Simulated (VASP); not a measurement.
# TiN (Fm-3m) in VASP: single point with r2SCAN+rVV10

Aim: the single point of TiN with r2SCAN+rVV10.

Everything below comes from runs of VASP 6.6.1. Logs are shortened: lines on timing, memory, paths and dates and some standing lists are left out, and cuts for length are marked.

## (1) The cell of the first run

It takes space group Fm-3m (No. 225, cubic). Conventional cell: a = 4.226 Å, b = 4.226 Å, c = 4.226 Å, α = 90.00°, β = 90.00°, γ = 90.00°. Ti (site symmetry m-3m) has 6 N at 2.11 Å within 2.8 Å. N (site symmetry m-3m) has 6 Ti at 2.11 Å within 2.8 Å.

## (2) Single point, r2SCAN+rVV10

POSCAR

```
TiN
1.0
    0.0000000000      2.1127902630      2.1127902630
    2.1127902630      0.0000000000      2.1127902630
    2.1127902630      2.1127902630      0.0000000000
Ti N
1 1
Direct
    0.0000000000      0.0000000000      0.0000000000
    0.5000000000      0.5000000000      0.5000000000
```

INCAR.step1

```
PREC     = Accurate       # precision mode
ENCUT    = 660            # plane-wave cutoff, eV
ISMEAR   = 0              # smearing method
SIGMA    = 0.1            # smearing width, eV
LREAL    = F              # projectors in reciprocal space
LASPH    = T              # aspherical terms in the spheres
NELM     = 120            # most SCF steps
NBANDS   = 16             # bands
GGA      = PE             # functional
ALGO     = Normal         # electronic algorithm
EDIFF    = 1E-5           # SCF threshold, eV
LWAVE    = T              # write WAVECAR
LCHARG   = F              # write CHGCAR
GGA_COMPAT= F
```

INCAR.step2

```
PREC     = Accurate       # precision mode
ENCUT    = 660            # plane-wave cutoff, eV
EDIFF    = 1E-6           # SCF threshold, eV
ISMEAR   = 0              # smearing method
SIGMA    = 0.1            # smearing width, eV
LREAL    = F              # projectors in reciprocal space
LASPH    = T              # aspherical terms in the spheres
NELM     = 120            # most SCF steps
ALGO     = Normal         # electronic algorithm
ISIF     = 2              # what is computed and relaxed
LWAVE    = F              # write WAVECAR
LCHARG   = T              # write CHGCAR
METAGGA  = R2SCAN         # meta-GGA
LMIXTAU  = T            
LUSE_VDW = T            
IVDW_NL  = 2            
BPARAM   = 11.95        
CPARAM   = 0.0093       
LELF     = T              # ELF
LVHAR    = T            
NBANDS   = 16             # bands
ISTART   = 1            
GGA_COMPAT= F
```

KPOINTS

```
regular mesh
0
Gamma
  18 18 18
```

Potentials or basis: VASP PAW PBE potentials, release 64 (Ti_sv, N).

The run is started by

```console
$ cat potpaw_PBE.64/Ti_sv/POTCAR potpaw_PBE.64/N/POTCAR > POTCAR
$ cp INCAR.step1 INCAR
$ mpirun -np 1 vasp_std > vasp.out
$ cp INCAR.step2 INCAR
$ mpirun -np 1 vasp_std > vasp.out
```

OUTCAR:

```text
PREC = Accurate
   ENCUT = 660
   EDIFF = 1E-6
   ISMEAR = 0
   LREAL = F
   LASPH = T
   NELM = 120
   ISIF = 2
   METAGGA = R2SCAN
   IVDW_NL = 2
   BPARAM = 11.95
   ISTART = 1

 ion  position               nearest neighbor table
   1  0.000  0.000  0.000-   2 2.11   2 2.11   2 2.11   2 2.11   2 2.11   2 2.11
   2  0.500  0.500  0.500-   1 2.11   1 2.11   1 2.11   1 2.11   1 2.11   1 2.11

  LATTYP: Found a face centered cubic cell.
 ALAT       =     4.2255805260

  Lattice vectors:

 A1 = (   0.0000000000,   2.1127902630,   2.1127902630)
 A2 = (   2.1127902630,   0.0000000000,   2.1127902630)
 A3 = (   2.1127902630,   2.1127902630,   0.0000000000)

Analysis of symmetry for initial positions (statically):
=====================================================================
 Subroutine PRICEL returns:
 Original cell was already a primitive cell.

 Routine SETGRP: Setting up the symmetry group for a
 face centered cubic supercell.

 Subroutine GETGRP returns: Found 48 space group operations
 (whereof 48 operations were pure point group operations)
 out of a pool of 48 trial point group operations.

The static configuration has the point symmetry O_h .

Analysis of symmetry for dynamics (positions and initial velocities):
=====================================================================
 Subroutine PRICEL returns:
 Original cell was already a primitive cell.

 Routine SETGRP: Setting up the symmetry group for a
 face centered cubic supercell.

 Subroutine GETGRP returns: Found 48 space group operations
 (whereof 48 operations were pure point group operations)
 out of a pool of 48 trial point group operations.

The dynamic configuration has the point symmetry O_h .

 Subroutine INISYM returns: Found 48 space group operations
 (whereof 48 operations are pure point group operations),
 and found     1 'primitive' translations

----------------------------------------------------------------------------------------

                                     Primitive cell

  volume of cell :      18.8625

  direct lattice vectors                    reciprocal lattice vectors
     0.000000000  2.112790263  2.112790263    -0.236653874  0.236653874  0.236653874
     2.112790263  0.000000000  2.112790263     0.236653874 -0.236653874  0.236653874
     2.112790263  2.112790263  0.000000000     0.236653874  0.236653874 -0.236653874

  length of vectors
[... 82 lines left out ...]
   EDIFF  = 0.1E-05   stopping-criterion for ELM
   LREAL  =      F    real-space projection
   EDIFFG = 0.1E-04   stopping-criterion for IOM
   NSW    =      0    number of steps for IOM
   IBRION =     -1    ionic relax: 0-MD 1-quasi-New 2-CG
   NFREE  =      0    steps in history (QN), initial steepest desc. (CG)
   ISIF   =      2    stress and relaxation
   ISYM   =      2    0-nonsym 1-usesym 2-fastsym
   POTIM  = 0.5000    time-step for ionic-motion
   TEBEG  =    0.0;   TEEND  =   0.0 temperature during run
   PSTRESS=    0.0 pullay stress
   NELECT =      17.0000    total number of electrons
   NUPDOWN=      -1.0000    fix difference up-down
   EMIN   =  10.00;   EMAX   =-10.00  energy-range for DOS
   EFERMI =   0.00;   METHOD = LEGACY
   ISMEAR =     0;   SIGMA  =   0.10  broadening in eV -4-tet -1-fermi 0-gaus
   EFERMI_NEDOS =   21; number of points for ismear=-14 and -15
   IALGO  =     38    algorithm
   IMIX   =      4    mixing-type and parameters
     AMIX     =   0.40;   BMIX     =  1.00
     AMIX_MAG =   1.60;   BMIX_MAG =  1.00
  volume/ion in A,a.u.               =       9.43        63.65
  Fermi-wavevector in a.u.,A,eV,Ry     =   1.581338  2.988296 34.023142  2.500630
  Thomas-Fermi vector in A             =   2.681429
   LORBIT       =      0    0 simple, 1 ext, 2 COOP (PROOUT), +10 PAW based schemes
   METAGGA = R2SCAN    functional components
   LHFCALC =     F    Hartree Fock is set to
   AEXX    =    0.0000 exact exchange contribution
   IVDW_NL    =     2    kernel type
   BPARAM     =11.9500
   IVDW    =     0    specifies the selected vdW correction
   LEPSILON=     F    determine dielectric tensor
   LRPA    =     F    only Hartree local field effects (RPA)
 non-spin polarized calculation
 Gauss-broadening in eV      SIGMA  =   0.10
  energy-cutoff  :      660.00
  volume of cell :       18.86
 maximum number of plane-waves:       745
 NGX is ok and might be reduce to    28

 number of electron      16.9999999 magnetization

 Free energy of the ion-electron system (eV)
  ---------------------------------------------------
  ext. energy  EPLUGINS =         0.00000000
  ---------------------------------------------------
  free energy    TOTEN  =       -25.69202579 eV

  energy without entropy =      -25.68793472  energy(sigma->0) =      -25.68998025

 E-fermi :  11.8035     XC(G=0): -13.9787

 val. band max:       11.7948773575   @ k =   0.1111   0.0556   0.0000
 cond. band min:      11.8140638606   @ k =   0.4444   0.2222   0.1111
 fundamental gap:      0.0191865031
 Fermi energy:        11.8034873599

 k-point     1 :       0.0000    0.0000    0.0000
  band No.  band energies     occupation
      1     -48.5302      2.00000
      2     -23.4619      2.00000
      3     -23.4619      2.00000
      4     -23.4619      2.00000
      5      -6.5341      2.00000
      6       9.4027      2.00000
[... 433 lines left out ...]
      3     -23.5117      2.00000
      4     -23.4795      2.00000
      5      -5.4721      2.00000
      6       5.8872      2.00000
[... 8 lines left out ...]
     15      25.3683      0.00000
     16      29.5798      0.00000

 [... further k-points ...]

------------------------ aborting loop because EDIFF is reached ----------------------------------------

  FORCE on cell =-STRESS in cart. coord.  units (eV):
  Direction    XX          YY          ZZ          XY          YZ          ZX
  --------------------------------------------------------------------------------------
  -------------------------------------------------------------------------------------
  Total        0.1776142      0.1776142      0.1776142      0.0000000      0.0000000      0.0000000
  in kB       15.0865216     15.0865216     15.0865216      0.0000000      0.0000000      0.0000000
  external PRESSURE =      15.0865216 kB  Pullay stress =       0.0000000 kB

 VOLUME and BASIS-vectors are now :
 -----------------------------------------------------------------------------
  energy-cutoff  :      660.00
  volume of cell :       18.86
      direct lattice vectors                 reciprocal lattice vectors
     0.000000000  2.112790263  2.112790263    -0.236653874  0.236653874  0.236653874
     2.112790263  0.000000000  2.112790263     0.236653874 -0.236653874  0.236653874
     2.112790263  2.112790263  0.000000000     0.236653874  0.236653874 -0.236653874

 POSITION                                       TOTAL-FORCE (eV/Angst)
 -----------------------------------------------------------------------------------
      0.00000      0.00000      0.00000         0.000000     -0.000000      0.000000
      2.11279      2.11279      2.11279         0.000000      0.000000     -0.000000
 -----------------------------------------------------------------------------------
    total drift:                                0.000000      0.000000      0.000000

  FREE ENERGIE OF THE ION-ELECTRON SYSTEM (eV)
  ---------------------------------------------------
  free  energy   TOTEN  =       -25.6920257909 eV

  energy  without entropy=      -25.6879347160  energy(sigma->0) =      -25.68998025
```

OSZICAR.step1:

```text
N       E                     dE             d eps       ncg     rms          rms(c)
DAV:   1     0.150879328753E+03    0.15088E+03   -0.95845E+03  6256   0.150E+03
DAV:   2    -0.152510338353E+02   -0.16613E+03   -0.15587E+03  6864   0.389E+02
DAV:   3    -0.245774287331E+02   -0.93264E+01   -0.92143E+01  8168   0.953E+01
DAV:   4    -0.247916662608E+02   -0.21424E+00   -0.21397E+00  7584   0.133E+01
DAV:   5    -0.247963319198E+02   -0.46657E-02   -0.46656E-02  7456   0.173E+00    0.184E+01
DAV:   6    -0.199998303080E+02    0.47965E+01   -0.12822E+01  8312   0.547E+01    0.676E+00
DAV:   7    -0.196744361782E+02    0.32539E+00   -0.16907E+00  7144   0.166E+01    0.507E+00
DAV:   8    -0.198870642484E+02   -0.21263E+00   -0.10445E+00  8392   0.152E+01    0.610E+00
DAV:   9    -0.196503720861E+02    0.23669E+00   -0.31724E-01  7056   0.885E+00    0.176E+00
DAV:  10    -0.196419282026E+02    0.84439E-02   -0.29315E-02  7752   0.197E+00    0.608E-01
DAV:  11    -0.196376209255E+02    0.43073E-02   -0.60308E-03  9144   0.109E+00    0.179E-01
DAV:  12    -0.196375690450E+02    0.51880E-04   -0.54959E-04  7680   0.244E-01    0.298E-02
DAV:  13    -0.196375849783E+02   -0.15933E-04   -0.29975E-05  7424   0.531E-02    0.289E-02
DAV:  14    -0.196375827356E+02    0.22427E-05   -0.59194E-06  4240   0.337E-02
   1 F= -.19637583E+02 E0= -.19635494E+02  d E =-.417699E-02
```

It took 6.4 min on 1 thread of Intel Xeon 8481C, shared host; peak memory 0.32 GiB.

Results:

```
Free energy            : -25.6920 eV
Pressure               : 1.5 GPa
Band gap on the k mesh : zero (an odd number of electrons rules out a gap without spin polarisation)
```

Levels at points of the mesh, in eV from the Fermi level:
```
           k point  band 7  band 8  band 9  band 10  band 11  band 12
(0.00, 0.00, 0.00)   -2.40   -2.40   -0.63    -0.63    -0.63     0.60
(0.50, 0.00, 0.00)   -5.98   -5.98    1.77     1.77     2.48     6.03
(0.50, 0.50, 0.00)   -3.64   -3.64   -3.16     1.70     2.49     2.49
```

Caveat: the PAW data sets were made with another functional, which shifts forces and pressure a little; an odd number of electrons without spin polarisation forces a metal; a magnetic or distorted state may lie lower.
